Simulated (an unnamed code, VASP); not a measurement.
# One calculation of Sn3Ge2, two programs

The input INCAR:

```
PREC = Accurate ; ENCUT = 520
EDIFF = 1E-6 ; ISMEAR = 0
SIGMA = 0.1 ; LREAL = F
LASPH = T ; NELM = 100
ALGO = Fast ; ISIF = 2
LWAVE = F ; LCHARG = F
GGA = PE ; NBANDS = 43
```

The input KPOINTS:

```
regular mesh
0
Gamma
  6 6 2
```

POSCAR

```
Sn3Ge2
1.0
    2.3518991000     -2.2206104200      0.0000000000
    2.3518991000      2.2206104200      0.0000000000
   -2.0228399900      0.0000000000     11.7548906500
Sn Ge
3 2
Direct
    0.0000000000      0.0000000000      0.0000000000
    0.4000000000      0.4000000000      0.8000000000
    0.6000000000      0.6000000000      0.2000000000
    0.8000000000      0.8000000000      0.6000000000
    0.2000000000      0.2000000000      0.4000000000
```

Input for the unnamed code:

```yaml
crystal:
  lattice:
    - [2.3518991, -2.22061042, 0.0]
    - [2.3518991, 2.22061042, 0.0]
    - [-2.02283999, 0.0, 11.75489065]
  atoms:
    - { symbol: Sn, position: [0.0, 0.0, 0.0] }
    - { symbol: Sn, position: [0.4, 0.4, 0.8] }
    - { symbol: Sn, position: [0.6, 0.6, 0.2] }
    - { symbol: Ge, position: [0.8, 0.8, 0.6] }
    - { symbol: Ge, position: [0.2, 0.2, 0.4] }
basis:
  ecutwfc: 420
kpoints:
  mp_grid: { grid: [6, 6, 2] }
hamiltonian:
  xc: pbe
scf:
  occupations: { method: gaussian, width: 0.1 }
  lower_state_search: "off"
output:
  forces: true
  stress: true
  eigenvalues: true
```

Alike in both runs: task single point; functional PBE; k mesh 6 × 6 × 2; occupations gaussian, width 0.1 eV; no spin polarisation.

```csv
,VASP,unnamed code
version,VASP 6.6.1,unnamed code
potentials or method,"VASP PAW PBE potentials, release 64 (Sn_d, Ge_d)","scalar-relativistic, plane waves, PAW"
plane-wave cutoff (eV),520,420
valence electrons in the cell,70,70
```

The unnamed code gave:

| Item | Value |
| --- | --- |
| gap on the k mesh at the Fermi level (eV) | none |
| pressure (GPa) | 1.0 |
| traceless stress, the component that is largest in VASP (GPa) | 0.86 |
| rms of the force components (eV/Å) | 0.275 |

Task: What did VASP give for the same quantities?

Result: gap on the k mesh at the Fermi level (eV): none; pressure (GPa): 1.0; traceless stress, the component that is largest in VASP (GPa): 0.86; rms of the force components (eV/Å): 0.274.

Atom by atom the forces differ by 0.001 eV/Å (rms over components). A gap of «none» marks a metal or a gap that the smearing closes. With one functional, cell and mesh, what is left measures potentials, basis and numerics.

Cost of the runs:

- unnamed code: 11 s of wall time on 1 thread of an AMD EPYC 7R43 (Zen 3), started by `dft run input.yaml --threads 1 --pin off --max-ram 2560MiB --backend cpu --events-out ev --progress --plain --runs-dir out`.

Each run was timed once on a host shared with other jobs, which can slow it. A run may also have computed things that aren't shown. The unnamed code was a development build.
